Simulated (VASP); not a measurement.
Here is a VASP 6.6.1 calculation.

POSCAR

```
SnO
1.0
    3.8136952200      0.0000000000      0.0000000000
    0.0000000000      3.8136952200      0.0000000000
    0.0000000000      0.0000000000      4.8869133000
Sn O
2 2
Direct
    0.0000000000      0.5000000000      0.2353738600
    0.5000000000      0.0000000000      0.7646261400
    0.5000000000      0.5000000000      0.0000000000
    0.0000000000      0.0000000000      0.0000000000
```

File INCAR.step1:

```
SYSTEM = SnO
PREC = Accurate ; ENCUT = 660
ISMEAR = 0 ; SIGMA = 0.1
LREAL = .False. ; LASPH = .True.
NELM = 120 ; NBANDS = 28
GGA = PE ; ALGO = Normal
EDIFF = 1E-5 ; LWAVE = .True.
LCHARG = .False. ; GGA_COMPAT = .False.
```

Contents of INCAR.step2:

```
SYSTEM = SnO
PREC = Accurate ; ENCUT = 660
EDIFF = 1E-6 ; ISMEAR = 0
SIGMA = 0.1 ; LREAL = .False.
LASPH = .True. ; NELM = 120
ALGO = Normal ; ISIF = 2
LWAVE = .False. ; LCHARG = .False.
METAGGA = R2SCAN ; LMIXTAU = .True.
NBANDS = 28 ; ISTART = 1
GGA_COMPAT = .False.
```

KPOINTS

```
regular mesh
0
Gamma
  6 6 4
  0 0 0
```

Potentials or basis: VASP PAW PBE potentials, release 64 (Sn_d, O).

Command:

```bash
$ cat potpaw_PBE.64/Sn_d/POTCAR potpaw_PBE.64/O/POTCAR > POTCAR
$ cp INCAR.step1 INCAR
$ mpirun -np 1 vasp_std > vasp.out
$ cp INCAR.step2 INCAR
$ mpirun -np 1 vasp_std > vasp.out
```

(1) Estimate the pressure.

(2) Estimate the largest force.

(3) Predict the band gap on the k mesh.

Answers

(1) 0.0 GPa.

(2) 0.005 eV/Å.

(3) 0.29 eV (least direct gap 2.37 eV).

Caveat: semilocal functionals underestimate gaps, and a narrow one can read as zero; the PAW data sets were made with another functional, which shifts forces and pressure a little; spin-orbit coupling is left out, which moves the levels of the heavy elements.

Timing: the r2SCAN single point behind this (4 atoms in its input) took 3 min (wall time) on one MPI rank of Intel Xeon (Emerald Rapids). The host was shared, so the time is rough.
